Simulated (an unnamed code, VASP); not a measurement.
Two plane-wave programs on InGa2As3

```
CELL_PARAMETERS angstrom
6.13110 -3.54100 0.00000
6.13110 3.54100 0.00000
0.00000 0.00000 6.72466
ATOMIC_POSITIONS crystal
In 0.32863 0.67137 0.99430
In 0.67137 0.32863 0.49430
Ga 0.00582 0.33277 0.99388
Ga 0.66723 0.99418 0.99388
Ga 0.99418 0.66723 0.49388
Ga 0.33277 0.00582 0.49388
As 0.01766 0.33413 0.36038
As 0.66587 0.98234 0.36038
As 0.98234 0.66587 0.86038
As 0.33413 0.01766 0.86038
As 0.31475 0.68525 0.38520
As 0.68525 0.31475 0.88520
```

Alike in both runs: functional PBEsol; k mesh 6 × 6 × 6; occupations gaussian, width 0.01 eV; no spin polarisation.

The unnamed code relaxed the structure, and its values are those at the end. VASP's run is a single point on that final structure, the one shown.

|  | VASP | unnamed code |
| --- | --- | --- |
| version | VASP 6.6.1 | unnamed code |
| potentials or method | VASP PAW PBE potentials, release 64 (In_d, Ga_d, As) | scalar-relativistic, plane waves, PAW |
| plane-wave cutoff (eV) | 520 | 420 |
| valence electrons in the cell | 108 | 168 |

The unnamed code gave:

| Property | Result |
| --- | --- |
| gap on the k mesh at the Fermi level (eV) | 0.14 |
| least direct gap on the mesh (eV) | 0.14 |
| pressure (GPa) | 0.0 |

Task: Which values does VASP return?

Result: gap on the k mesh at the Fermi level (eV): 0.15; least direct gap on the mesh (eV): 0.15; pressure (GPa): 0.1.

VASP's potentials were made for PBE, not for PBEsol. VASP's potentials hold 108 valence electrons a cell and the unnamed code's 168, so a difference there can come from the potentials and not from the codes.

Run times:

- unnamed code: 6.4 min of wall time on 2 threads of an AMD EPYC 7R43 (Zen 3), started by `dft run input.yaml --threads 2 --pin off --max-ram 5120MiB --backend cpu --events-out ev --progress --plain --runs-dir out`.

Each time is that of a single run on a shared host, so it is rough. The unnamed code's time covers its whole relaxation, of 4 steps. The unnamed code was a development build. These times show the scale of the cost.
